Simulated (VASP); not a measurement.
Set up this calculation in VASP 6.6.1, as the native input.

| Property | Result |
| --- | --- |
| Task | single point |
| Functional | r2SCAN |
| Potentials or basis | VASP PAW PBE potentials, release 64 (Ru_pv, Mn_pv) |
| Cutoff | 550 eV |
| k mesh | 4 × 4 × 5 |
| Occupations | fermi-dirac, width 0.1 eV |
| Spin | no spin polarisation |
| Dipole correction | no |
| Further INCAR settings | ALGO = Normal; EDIFF = 1e-06; NBANDS = 49 |

Mn2Ru:

```xyz
6
Lattice="4.4425 0.0000 0.0000 0.0000 4.4425 0.0000 0.0000 0.0000 4.5083" Properties=species:S:1:pos:R:3 pbc="T T T"
Ru    0.0000    0.0000    0.0000
Ru    2.2212    2.2212    2.2541
Mn    1.5112    1.5112    0.0000
Mn    0.7100    3.7325    2.2541
Mn    2.9313    2.9313    0.0000
Mn    3.7325    0.7100    2.2541
```

One way to write it, as run:

POSCAR

```
Mn2Ru
1.0
    4.4424750761      0.0000000000      0.0000000000
    0.0000000000      4.4424750761      0.0000000000
    0.0000000000      0.0000000000      4.5082679597
Ru Mn
2 4
Direct
    0.0000000000      0.0000000000      0.0000000000
    0.5000000000      0.5000000000      0.5000000000
    0.3401759554      0.3401759554      0.0000000000
    0.1598240446      0.8401759554      0.5000000000
    0.6598240446      0.6598240446      0.0000000000
    0.8401759554      0.1598240446      0.5000000000
```

INCAR.step1

```
  ALGO = Normal
  EDIFF = 1E-5
  ENCUT = 550
  GGA = PE
  GGA_COMPAT = F
  ISMEAR = -1
  LASPH = T
  LCHARG = F
  LREAL = F
  LWAVE = T
  NBANDS = 49
  NELM = 120
  PREC = Accurate
  SIGMA = 0.1
```

INCAR.step2

```
  ALGO = Normal
  EDIFF = 1E-6
  ENCUT = 550
  GGA_COMPAT = F
  ISIF = 2
  ISMEAR = -1
  ISTART = 1
  LASPH = T
  LCHARG = F
  LMIXTAU = T
  LREAL = F
  LWAVE = F
  METAGGA = R2SCAN
  NBANDS = 49
  NELM = 120
  PREC = Accurate
  SIGMA = 0.1
```

KPOINTS

```
k-points
0
Gamma
  4 4 5
```

Potentials or basis: VASP PAW PBE potentials, release 64 (Ru_pv, Mn_pv).

Run with:

```console
$ cat potpaw_PBE.64/Ru_pv/POTCAR potpaw_PBE.64/Mn_pv/POTCAR > POTCAR
$ cp INCAR.step1 INCAR
$ mpirun -np 1 vasp_std > vasp.out
$ cp INCAR.step2 INCAR
$ mpirun -np 1 vasp_std > vasp.out
```

Results of the run:

```json
{"Pressure": "1.4 GPa", "Largest force": "0.189 eV/Å", "Band gap on the k mesh": "zero (bands 40 and 41 overlap by 0.50 eV)"}
```

Caveat: atoms lie so close that the PAW spheres overlap strongly, which falsifies energies and pressures; the PAW data sets were made with another functional, which shifts forces and pressure a little; the run has no spin polarisation.

Run time: 4.7 min on 1 thread of Intel Xeon 8481C, with other jobs on the host, peak memory 0.25 GiB.
